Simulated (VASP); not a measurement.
Crystal: Ag.

```
Ag
1.0
     2.73572    0.00000    0.00000
    -1.36786    2.36921    0.00000
     0.00000    0.00000    8.93765
Ag
4
Direct
  0.00000 0.00000 0.00000
  0.33333 0.66667 0.25000
  0.00000 0.00000 0.50000
  0.66667 0.33333 0.75000
```

This isn't the form of Ag at room conditions, which is fcc.

```yaml
Program: VASP 6.6.1
Task: relaxation of cell and atoms
Functional: PBE
Potentials_or_basis: VASP PAW PBE potentials, release 64 (Ag)
Cutoff: 600 eV
k_mesh: 12 × 12 × 2
Occupations: gaussian, width 0.1 eV
Spin: no spin polarisation
```

At the start: pressure 34.3 GPa; volume 14.48 Å³/atom.

Task: How do energy, volume and symmetry change on relaxing?

Result: Over 4 steps the energy falls by 288.7 meV/atom and the volume is 17.89 Å³/atom (+23.5 %); space group P6_3/mmc (No. 194, to 0.1 Å) before and after.

Step by step:
| step | energy change (eV) | largest force (eV/Å) | pressure (GPa) | volume (Å³) |
| --- | --- | --- | --- | --- |
| 1 | 0.0000 | 0.0000 | 34.33 | 57.93 |
| 2 | -0.4970 | 0.0000 | -10.17 | 88.03 |
| 3 | -1.1545 | 0.0000 | -0.33 | 71.86 |
| 4 | -1.1548 | 0.0000 | 0.03 | 71.56 |

Final structure:
```
Ag
1.0
     2.93690    0.00000    0.00000
    -1.46845    2.54343    0.00000
     0.00000    0.00000    9.57994
Ag
4
Direct
  0.00000 0.00000 0.00000
  0.33333 0.66667 0.25000
  0.00000 0.00000 0.50000
  0.66667 0.33333 0.75000
```

Caveat: the volume moved by over 15 % at a fixed basis, so the end points are rough.

Cost: the PBE cell relaxation behind this (4 atoms in its input) took 2.2 min of wall time on one MPI rank of AMD EPYC 9R45 (Zen 5). Launch command: `mpirun -np 1 vasp_std > vasp.out`. The host was shared with other jobs.
